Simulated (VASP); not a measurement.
Write the native input for VASP 6.6.1 that does the following.

```yaml
Task: single point
Functional: PBE
Potentials_or_basis: VASP PAW PBE potentials, release 64 (Ga_d, Sb)
Cutoff: 400 eV
k_mesh: 12 × 12 × 12
Occupations: fermi-dirac, width 0.05 eV
Spin: no spin polarisation
Dipole_correction: no
k_mesh_for_the_DOS: 18 × 18 × 18
Occupations_for_the_DOS: tetrahedron
Further_INCAR_settings: ALGO = Normal; EDIFF = 1e-06; NBANDS = 16
```

Crystal: GaSb (zincblende type).

```xyz
2
Lattice="0.0000 3.1072 3.1072 3.1072 0.0000 3.1072 3.1072 3.1072 0.0000" Properties=species:S:1:pos:R:3 pbc="T T T"
Ga    0.0000    0.0000    0.0000
Sb    1.5536    1.5536    1.5536
```

These files were run (other wordings do the same):

POSCAR

```
GaSb
1.0
    0.0000000000      3.1072325060      3.1072325060
    3.1072325060      0.0000000000      3.1072325060
    3.1072325060      3.1072325060      0.0000000000
Ga Sb
1 1
Direct
    0.0000000000      0.0000000000      0.0000000000
    0.2500000000      0.2500000000      0.2500000000
```

INCAR.step1

```
SYSTEM = GaSb
ALGO = Normal
EDIFF = 1E-6
ENCUT = 400
GGA = PE
GGA_COMPAT = .False.
ISIF = 2
ISMEAR = -1
LASPH = .True.
LCHARG = .True.
LORBIT = 11
LREAL = .False.
LWAVE = .False.
NBANDS = 16
NEDOS = 2001
NELM = 120
PREC = Accurate
SIGMA = 0.05
```

KPOINTS.step1

```
k-points
0
Gamma
  12 12 12
  0 0 0
```

INCAR.step2

```
SYSTEM = GaSb
ALGO = Normal
EDIFF = 1E-6
ENCUT = 400
GGA = PE
GGA_COMPAT = .False.
ICHARG = 11
ISIF = 2
ISMEAR = -5
LASPH = .True.
LCHARG = .False.
LORBIT = 11
LREAL = .False.
LWAVE = .False.
NBANDS = 16
NEDOS = 2001
NELM = 120
PREC = Accurate
SIGMA = 0.05
```

KPOINTS.step2

```
k-points
0
Gamma
  18 18 18
  0 0 0
```

Potentials or basis: VASP PAW PBE potentials, release 64 (Ga_d, Sb).

Command:

```sh
$ cat potpaw_PBE.64/Ga_d/POTCAR potpaw_PBE.64/Sb/POTCAR > POTCAR
$ cp INCAR.step1 INCAR
$ cp KPOINTS.step1 KPOINTS
$ mpirun -np 1 vasp_std > vasp.out
$ cp INCAR.step2 INCAR
$ cp KPOINTS.step2 KPOINTS
$ mpirun -np 1 vasp_std > vasp.out
```

It gave:

| Item | Value |
| --- | --- |
| Valence electrons inside the program's atomic spheres | Ga 11.59; Sb 2.47 |

Run time: 2.4 min on 1 thread of Intel Xeon 8481C, on a shared host, peak memory 0.26 GiB.
